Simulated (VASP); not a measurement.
Input of a VASP 6.6.1 run:

File INCAR:

```
ALGO = Normal ; EDIFF = 1E-6
EDIFFG = -0.04 ; ENCUT = 600
GGA = PE ; IBRION = 2
ISIF = 3 ; ISMEAR = 0
LASPH = True ; LCHARG = False
LREAL = False ; LWAVE = False
NELM = 100 ; NSW = 90
PREC = Accurate ; SIGMA = 0.1
```

The input KPOINTS:

```
k-points
0
Gamma
  4 4 6
```

Contents of POSCAR:

```
SiSeF2
1.0
    4.7614077963      0.0000000000      0.0000000000
    0.0000000000      4.7614077963      0.0000000000
    0.0000000000      0.0000000000      2.7120070696
Si Se F
1 1 2
Direct
    0.5000000000      0.5000000000      0.5000000000
    0.0000000000      0.0000000000      0.0000000000
    0.0000000000      0.5000000000      0.0000000000
    0.5000000000      0.0000000000      0.0000000000
```

Potentials or basis: VASP PAW PBE potentials, release 64 (Si, Se, F).

The run is started by

```console
$ cat potpaw_PBE.64/Si/POTCAR potpaw_PBE.64/Se/POTCAR potpaw_PBE.64/F/POTCAR > POTCAR
$ mpirun -np 1 vasp_std > vasp.out
```

(1) Predict the space group after relaxing (to 0.1 Å).

(2) Estimate the band gap on the k mesh.

(3) What does it give for the relaxed cell?

(4) Estimate the relaxed volume.

## Answers

(1) P4/mmm (No. 123).

(2) zero (bands 12 and 13 overlap by 1.66 eV).

(3) a = 4.852 Å, b = 4.852 Å, c = 2.566 Å, α = 90.00°, β = 90.00°, γ = 90.00°.

(4) 15.10 Å³/atom.

Caveat: the k points lie up to 0.41 Å⁻¹ apart in the final cell, too coarse for converged energies and pressures of a metal.

The PBE cell relaxation behind this (4 atoms in its input) needed 45 s on one MPI rank of Intel Xeon 6975P-C (Granite Rapids). The host was shared, so the time is rough.
